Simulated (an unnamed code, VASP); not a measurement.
One calculation of Bi2Se3, two programs

```
CELL_PARAMETERS angstrom
1.96496 1.13447 9.14266
-1.96496 1.13447 9.14266
0.00000 -2.26894 9.14266
ATOMIC_POSITIONS crystal
Bi 0.60100 0.60100 0.60100
Bi 0.39900 0.39900 0.39900
Se 0.79400 0.79400 0.79400
Se 0.20600 0.20600 0.20600
Se 0.00000 0.00000 0.00000
```

Alike in both runs: task electric field gradients; functional PBE; k mesh 13 × 13 × 13; occupations fermi-dirac, width 0.02 eV; no spin polarisation.

|  | VASP | unnamed code |
| --- | --- | --- |
| version | VASP 6.6.1 | unnamed code |
| potentials or method | VASP PAW PBE potentials, release 64 (Bi_d, Se) | plane-wave PAW, scalar-relativistic |
| plane-wave cutoff (eV) | 520 | 420 |
| valence electrons in the cell | 48 | 78 |

The unnamed code gave:

| Quantity | Value |
| --- | --- |
| pressure (GPa) | 12.4 |
| traceless stress, the component that is largest in VASP (GPa) | -0.89 |
| rms of the force components (eV/Å) | 0.434 |
| size of Vzz on the site where it differs most (V/Å²) | 16.7 |

Problem. What did VASP give for the same quantities?

Solution. Pressure (GPa): 12.4; traceless stress, the component that is largest in VASP (GPa): -0.88; rms of the force components (eV/Å): 0.431; size of Vzz on the site where it differs most (V/Å²): 24.4.

Atom by atom the forces differ by 0.006 eV/Å (rms over components). VASP's potentials hold 48 valence electrons a cell and the unnamed code's 78, so a difference there can come from the potentials and not from the codes.

Spin-orbit coupling is off throughout.

Cost of the runs:

|  | VASP | unnamed code |
| --- | --- | --- |
| wall time | not given | 55 s |
| run on | 4 cores (one MPI rank each) | 1 thread |
| processor | virtual AMD Turin | Intel Xeon 6975P-C (Granite Rapids) |
| launch command | `mpirun -np 4 vasp_std > vasp.out` | `dft run input.yaml --threads 1 --pin off --max-ram 3072MiB --backend cpu --events-out ev --progress --plain --runs-dir out` |

Each run was timed once on a shared host, so it is rough. A time includes anything else that the run computed. The unnamed code was a development build. These times show the scale of the cost.
